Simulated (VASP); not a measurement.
Input of a VASP 6.6.1 run:

File INCAR:

```
SYSTEM = Si3C2
ALGO = Normal
EDIFF = 1E-6
ENCUT = 520
GGA = PE
ISIF = 2
ISMEAR = 0
LASPH = .TRUE.
LCHARG = .FALSE.
LREAL = .FALSE.
LWAVE = .FALSE.
NBANDS = 31
NELM = 60
PREC = Accurate
SIGMA = 0.1
```

File KPOINTS:

```
k-points
0
G
  6 6 1
  0 0 0
```

File POSCAR:

```
Si3C2
1.0
    3.0987734086      0.0000000000      0.0000000000
   -1.5493867043      2.6836164924      0.0000000000
    0.0000000000      0.0000000000     16.3816035206
Si C
6 4
Direct
    0.3333333333      0.6666666667      0.2500000000
    0.3333333333      0.6666666667      0.5808264937
    0.3333333333      0.6666666667      0.9191735063
    0.6666666667      0.3333333333      0.0808264937
    0.6666666667      0.3333333333      0.4191735063
    0.6666666667      0.3333333333      0.7500000000
    0.3333333333      0.6666666667      0.0833830195
    0.3333333333      0.6666666667      0.4166169805
    0.6666666667      0.3333333333      0.5833830195
    0.6666666667      0.3333333333      0.9166169805
```

Potentials or basis: VASP PAW PBE potentials, release 64 (Si, C).

The run is started by

```bash
$ cat potpaw_PBE.64/Si/POTCAR potpaw_PBE.64/C/POTCAR > POTCAR
$ mpirun -np 1 vasp_std > vasp.out
```

Predict the pressure.

-0.1 GPa.

Estimate the band gap on the k mesh.

zero (bands 20 and 21 overlap by 3.37 eV).

Stress tensor (GPa, compression positive):
```
-0.12  0.00  0.00
 0.00 -0.12  0.00
 0.00  0.00  0.02
```

Caveat: the k points lie up to 0.39 Å⁻¹ apart, too coarse for converged energies and pressures of a metal.

The PBE single point behind this (10 atoms in its input) took 18 s on one MPI rank of Intel Xeon 6975P-C (Granite Rapids). The host was shared with other jobs, which can slow a run.
